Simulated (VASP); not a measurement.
## HC9: relaxation of the atoms with r2SCAN+D3(BJ)

System: HC9, a slab with vacuum.

```
C H
1.0
     7.39800    0.00000    0.00000
    -3.69900    6.40686    0.00000
     0.00000    0.00000   13.00000
C H
18 2
Direct
  0.00000 0.00000 0.07692
  0.22222 0.11111 0.07692
  0.00000 0.33333 0.07692
  0.22222 0.44444 0.07692
  0.00000 0.66667 0.07692
  0.22222 0.77778 0.07692
  0.33333 0.00000 0.07692
  0.55556 0.11111 0.07692
  0.33333 0.33333 0.07692
  0.55556 0.44444 0.07692
  0.33333 0.66667 0.07692
  0.55556 0.77778 0.07692
  0.66667 0.00000 0.07692
  0.88889 0.11111 0.07692
  0.66667 0.33333 0.07692
  0.88889 0.44444 0.07692
  0.66667 0.66667 0.07692
  0.88889 0.77778 0.07692
  0.63324 0.16199 0.18923
  0.70239 0.28334 0.18923
```

```
Program                : VASP 6.6.1
Task                   : relaxation of the atoms
Functional             : r2SCAN
Dispersion             : D3(BJ)
Potentials or basis    : VASP PAW PBE potentials, release 64 (C, H)
Cutoff                 : 580 eV
k mesh                 : 2 × 2 × 1
Occupations            : fermi-dirac, width 0.05 eV
Spin                   : no spin polarisation
Dipole correction      : no
Further INCAR settings : ALGO = Normal; EDIFF = 1e-07; IBRION = 2; EDIFFG = -0.08; NSW = 45
```

```json
{
 "Energy gained by relaxing": "148.5 meV/atom",
 "Ionic steps": "45",
 "Largest force after relaxing": "0.074 eV/Å",
 "Band gap on the k mesh": "0.19 eV",
 "Dispersion energy per atom": "-0.032 eV"
}
```

Forces in eV/Å, atoms in the order of the input:
```
C   -0.034 -0.007 -0.021
C    0.048  0.036 -0.030
C    0.033 -0.023 -0.021
C   -0.029  0.011 -0.025
C    0.027 -0.021  0.016
C   -0.013  0.003 -0.041
C   -0.072 -0.002 -0.001
C    0.044  0.006  0.006
C    0.047 -0.038 -0.030
C   -0.074  0.008  0.000
C   -0.046  0.030  0.015
C    0.032  0.020  0.016
C   -0.008 -0.055  0.036
C    0.037  0.022 -0.021
C    0.052 -0.008  0.006
C   -0.009  0.054  0.039
C   -0.017 -0.005 -0.040
C   -0.041 -0.031  0.012
H    0.009 -0.041  0.042
H    0.014  0.041  0.042
```

Step by step:
```csv
step,energy change (eV),largest force (eV/Å),pressure (GPa)
1,0.0000,3.6967,0.29
3,-0.8366,4.1867,0.27
5,-1.8113,2.4090,-0.29
7,-2.2139,1.2112,-0.83
9,-2.3476,0.7969,-0.87
11,-2.4806,1.4310,-0.78
13,-2.6051,0.6858,-0.87
15,-2.6689,0.8238,-0.86
17,-2.7628,0.9750,-0.69
19,-2.8649,0.6128,-0.68
21,-2.9026,0.3840,-0.71
23,-2.9334,0.2954,-0.73
25,-2.9410,0.1426,-0.71
27,-2.9429,0.1231,-0.71
29,-2.9456,0.1370,-0.71
31,-2.9491,0.1118,-0.71
33,-2.9530,0.0964,-0.71
35,-2.9560,0.1532,-0.72
37,-2.9561,0.5189,-0.73
39,-2.9617,0.2212,-0.73
41,-2.9662,0.2673,-0.73
43,-2.9688,0.0874,-0.73
45,-2.9707,0.0742,-0.73
```

Final structure:
```
CELL_PARAMETERS angstrom
7.39800 0.00000 0.00000
-3.69900 6.40686 0.00000
0.00000 0.00000 13.00000
ATOMIC_POSITIONS crystal
C 0.99852 0.00073 0.06735
C 0.21842 0.11055 0.06734
C 0.99672 0.33229 0.06684
C 0.22000 0.44371 0.06736
C 0.99679 0.66715 0.06646
C 0.22025 0.77867 0.06683
C 0.33032 0.99887 0.06648
C 0.55319 0.11054 0.06523
C 0.33009 0.33389 0.06734
C 0.55366 0.44557 0.06645
C 0.33187 0.66709 0.06674
C 0.55186 0.77730 0.06646
C 0.66339 0.00068 0.06573
C 0.88664 0.11215 0.06684
C 0.66486 0.33391 0.06521
C 0.88493 0.44377 0.06571
C 0.66380 0.66577 0.06682
C 0.88700 0.77736 0.06675
H 0.65914 0.16500 0.28244
H 0.72416 0.28034 0.28272
```

Levels at points of the mesh, in eV from the valence-band top:
```
           k point  band 35  band 36  band 37  band 38  band 39  band 40
(0.00, 0.00, 0.00)    -3.13    -0.01     0.00     0.19     0.19     3.89
(0.50, 0.00, 0.00)    -2.71    -2.70    -2.42     1.89     2.75     2.75
(0.00, 0.50, 0.00)    -2.71    -2.71    -2.43     1.90     2.75     2.75
(0.50, 0.50, 0.00)    -2.71    -2.70    -2.42     1.89     2.75     2.75
```

Run time: 2 h on 4 MPI ranks on Intel(R) Xeon(R) Platinum 8488C (Sapphire Rapids), on a shared host, peak memory 0.42 GiB a rank.

Caveat: the k points lie up to 0.49 Å⁻¹ apart; there is no dipole correction, which matters where the two faces differ; the PAW data sets were made with another functional, which shifts forces and pressure a little; the relaxation stopped at a loose force limit of 0.08 eV/Å, so its end isn't a converged minimum.
